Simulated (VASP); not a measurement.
SnSe2, a slab with vacuum:

```
CELL_PARAMETERS angstrom
3.93107 0.00000 0.00000
-1.96554 3.40441 0.00000
0.00000 0.00000 30.06503
ATOMIC_POSITIONS crystal
Sn 0.00000 0.00000 0.29935
Se 0.33333 0.66667 0.35066
Se 0.66667 0.33333 0.24804
```

This cell differs from its parent crystal: strain +2.5%.

Base run:

```yaml
Program: VASP 6.6.1
Functional: r2SCAN
Potentials_or_basis: VASP PAW PBE potentials, release 64 (Sn_d, Se)
Cutoff: 520 eV
k_mesh: 12 × 12 × 1
Occupations: gaussian, width 0.01 eV
Spin: no spin polarisation
```

Its results: band gap on the k mesh 1.21 eV (least direct gap 1.45 eV); largest force 0.011 eV/Å.

Problem. The run is repeated on the same cell with these changes: functional from r2SCAN to PBE; occupations from gaussian, width 0.01 eV to fermi-dirac, width 0.02 eV. What comes out?

Solution. Band gap on the k mesh 0.92 eV (least direct gap 1.16 eV); largest force 0.292 eV/Å.

Caveats: spin-orbit coupling is left out, which moves the levels of the heavy elements; the PAW data sets were made with another functional, which shifts forces and pressure a little (at least some runs).

A k mesh can miss the band edges.

Wall times with 3 atoms in the input: PBE single point, 2.5 min; r2SCAN single point, 8.9 min. They ran on one MPI rank of Intel Xeon 6975P-C (Granite Rapids). Launch command: `mpirun -np 1 vasp_std > vasp.out`. This isn't a like-for-like benchmark. The hosts were shared, so the times are rough.
